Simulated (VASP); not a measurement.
Here is a VASP 6.6.1 calculation.

INCAR

```
SYSTEM = BaO
  PREC = Accurate
  ENCUT = 600
  EDIFF = 1E-6
  ISMEAR = -1
  SIGMA = 0.05
  LREAL = .FALSE.
  LASPH = .TRUE.
  NELM = 120
  ALGO = Normal
  ISIF = 2
  LWAVE = .FALSE.
  LCHARG = .FALSE.
  GGA = PE
  NBANDS = 15
  GGA_COMPAT = .FALSE.
```

Contents of KPOINTS:

```
regular mesh
0
G
  6 6 6
  0 0 0
```

The input POSCAR:

```
BaO
1.0
    0.0000000000      2.7500000000      2.7500000000
    2.7500000000      0.0000000000      2.7500000000
    2.7500000000      2.7500000000      0.0000000000
Ba O
1 1
Direct
    0.0000000000      0.0000000000      0.0000000000
    0.5000000000      0.5000000000      0.5000000000
```

Potentials or basis: VASP PAW PBE potentials, release 64 (Ba_sv, O).

Command:

```sh
$ cat potpaw_PBE.64/Ba_sv/POTCAR potpaw_PBE.64/O/POTCAR > POTCAR
$ mpirun -np 1 vasp_std > vasp.out
```

**Question.** Predict the band gap on the k mesh.

**Answer.** 1.90 eV, direct.

**Question.** What does it give for the pressure?

**Answer.** 4.8 GPa.

Caveat: spin-orbit coupling is left out, which moves the levels of the heavy elements. A hybrid or GW would open this gap; PBE tends to underestimate it.

Timing: the PBE single point behind this (2 atoms in its input) took 17 s on one MPI rank of Intel Xeon Platinum 8375C (Ice Lake). The host was shared, so the time is rough.
